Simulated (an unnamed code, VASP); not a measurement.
**CdSe in VASP and in the unnamed code**

File INCAR:

```
SYSTEM = CdSe
PREC = Accurate ; ENCUT = 520
EDIFF = 1E-6 ; ISMEAR = -1
SIGMA = 0.02 ; LREAL = .False.
LASPH = .True. ; NELM = 80
ALGO = Normal ; ISIF = 2
LWAVE = .False. ; LCHARG = .False.
GGA = PE ; NBANDS = 26
```

Contents of KPOINTS:

```
regular mesh
0
Gamma
  6 6 4
  0 0 0
```

File POSCAR:

```
CdSe
1.0
    4.1033607006      0.0000000000      0.0000000000
   -2.0516803503      3.5536146076      0.0000000000
    0.0000000000      0.0000000000      6.7634402742
Cd Se
2 2
Direct
    0.0000000000      0.0000000000      0.0000000000
    0.0000000000      0.0000000000      0.5000000000
    0.3333333333      0.6666666667      0.2500000000
    0.6666666667      0.3333333333      0.7500000000
```

Input for the unnamed code:

```yaml
crystal:
  lattice:
    - [4.1033607006, 0.0, 0.0]
    - [-2.0516803503, 3.5536146076, 0.0]
    - [0.0, 0.0, 6.7634402742]
  atoms:
    - { symbol: Cd, position: [0.0, 0.0, 0.0] }
    - { symbol: Cd, position: [0.0, 0.0, 0.5] }
    - { symbol: Se, position: [0.3333333333, 0.6666666667, 0.25] }
    - { symbol: Se, position: [0.6666666667, 0.3333333333, 0.75] }
kpoints:
  mp_grid: { grid: [6, 6, 4] }
hamiltonian:
  xc: pbe
scf:
  occupations: { method: fermi_dirac, width: 0.02 }
  n_extra_bands: 5
output:
  forces: true
  stress: true
  eigenvalues: true
```

Alike in both runs: task single point; functional PBE; k mesh 6 × 6 × 4; occupations fermi-dirac, width 0.02 eV; no spin polarisation.

|  | VASP | unnamed code |
| --- | --- | --- |
| version | VASP 6.6.1 | unnamed code |
| potentials or method | VASP PAW PBE potentials, release 64 (Cd, Se) | plane waves, PAW |
| plane-wave cutoff (eV) | 520 | 420 |
| valence electrons in the cell | 36 | 72 |

|  | VASP | unnamed code | unnamed code less VASP |
| --- | --- | --- | --- |
| pressure (GPa) | -1.3 | -1.6 | -0.27 |
| traceless stress, the component that is largest in VASP (GPa) | -0.13 | -0.13 | 0.000 |

VASP's potentials hold 36 valence electrons a cell and the unnamed code's 72, so a difference there can come from the potentials and not from the codes.

Time and hardware:

|  | VASP | unnamed code |
| --- | --- | --- |
| wall time | not given | 1.7 s |
| run on | 1 core | 2 threads |
| processor | AMD EPYC 9R14 (Zen 4) | Arm Neoverse V2 |
| launch command | `mpirun -np 1 vasp_std > vasp.out` | `dft run input.yaml --threads 2 --pin off --max-ram 2764MiB --backend cpu --events-out ev --progress --plain --runs-dir out` |

Each time is that of a single run on a shared host, so it is rough. A time includes anything else that the run computed. The unnamed code was a development build. These times show the scale of the cost.
